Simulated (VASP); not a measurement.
Here is a VASP 6.6.1 calculation.

The input POSCAR:

```
SrTiO3
1.0
    3.9068515030      0.0000000000      0.0000000000
    0.0000000000      3.9068515030      0.0000000000
    0.0000000000      0.0000000000      3.9068515030
Sr Ti O
1 1 3
Direct
    0.0000000000      0.0000000000      0.0000000000
    0.5000000000      0.5000000000      0.5000000000
    0.5000000000      0.0000000000      0.5000000000
    0.5000000000      0.5000000000      0.0000000000
    0.0000000000      0.5000000000      0.5000000000
```

INCAR.step1

```
PREC = Accurate ; ENCUT = 520
EDIFF = 1E-5 ; ISMEAR = 0
SIGMA = 0.01 ; LREAL = False
LASPH = True ; NELM = 80
ALGO = Normal ; ISIF = 2
LWAVE = True ; LCHARG = False
NBANDS = 28 ; GGA = PE
```

The input INCAR.step2:

```
PREC = Accurate ; ENCUT = 520
EDIFF = 1E-7 ; ISMEAR = 0
SIGMA = 0.01 ; LREAL = False
LASPH = True ; NELM = 80
ALGO = Normal ; ISIF = 2
LWAVE = False ; LCHARG = False
GGA = PE ; LHFCALC = True
HFSCREEN = 0.2079 ; PRECFOCK = Fast
NBANDS = 28 ; ISTART = 1
```

File KPOINTS:

```
regular mesh
0
Gamma
  4 4 4
```

Potentials or basis: VASP PAW PBE potentials, release 64 (Sr_sv, Ti_sv, O).

Launch:

```bash
$ cat potpaw_PBE.64/Sr_sv/POTCAR potpaw_PBE.64/Ti_sv/POTCAR potpaw_PBE.64/O/POTCAR > POTCAR
$ cp INCAR.step1 INCAR
$ mpirun -np 1 vasp_std > vasp.out
$ cp INCAR.step2 INCAR
$ mpirun -np 1 vasp_std > vasp.out
```

Q: Predict the pressure.

A: -1.1 GPa.

Q: What does it give for the band gap on the k mesh?

A: 3.29 eV (least direct gap 3.67 eV).

Caveat: the PAW data sets were made with another functional, which shifts forces and pressure a little. A k mesh can miss the band edges.

Timing: the HSE06 single point behind this (5 atoms in its input) took 32 min (wall time) on one MPI rank of Intel Xeon 8259CL. The host was shared, so the time is rough.
